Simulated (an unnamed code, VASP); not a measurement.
Ca5GeN2: VASP beside the unnamed code

```
CELL_PARAMETERS angstrom
-2.20841 2.20841 7.99918
2.20841 -2.20841 7.99918
2.20841 2.20841 -7.99918
ATOMIC_POSITIONS crystal
Ca 0.50000 0.50000 0.00000
Ca 0.85518 0.35518 0.50000
Ca 0.35518 0.85518 0.50000
Ca 0.14482 0.64482 0.50000
Ca 0.64482 0.14482 0.50000
Ge 0.00000 0.00000 0.00000
N 0.74669 0.74669 0.00000
N 0.25331 0.25331 0.00000
```

Change from the starting cell: species swapped into the YAl2Pd5 type (I4/mmm, No. 139).

Alike in both runs: task relaxation of cell and atoms; functional PBE; k mesh 4 × 4 × 4; occupations gaussian, width 0.15 eV; no spin polarisation.

```csv
,VASP,unnamed code
version,VASP 6.6.1,unnamed code
potentials or method,"VASP PAW PBE potentials, release 64 (Ca_sv, Ge_d, N), cutoff 600 eV","scalar-relativistic, plane waves, PAW"
valence electrons in the cell,74,74
```

The unnamed code gave:

| Property | Result |
| --- | --- |
| gap on the k mesh at the Fermi level, each at its own relaxed structure (eV) | 0.34 |
| relaxed volume (Å³/atom) | 22.24 |
| relaxed cell length with the largest relative difference (Å) | 8.507 |

Problem. Estimate VASP's values.

Solution. gap on the k mesh at the Fermi level, each at its own relaxed structure (eV): 0.35; relaxed volume (Å³/atom): 22.44; relaxed cell length with the largest relative difference (Å): 8.494.

The k mesh is coarse, so the values compare programs but aren't converged. Noted on VASP's run: the volume moved by over 15 %.

Run times:

|  | VASP | unnamed code |
| --- | --- | --- |
| wall time | not given | 38 s |
| run on | 1 core | 1 thread |
| processor | Intel Xeon 6975P-C (Granite Rapids) | Intel Xeon 6975P-C (Granite Rapids) |
| launch command | `mpirun -np 1 vasp_std > vasp.out` | `dft run input.yaml --threads 1 --pin off --max-ram 2560MiB --backend cpu --events-out ev --progress --plain --runs-dir out` |

Each time is that of a single run on a shared host, so it is rough. The unnamed code's time covers its whole relaxation, of 13 steps. The unnamed code was a development build. These times show the scale of the cost.
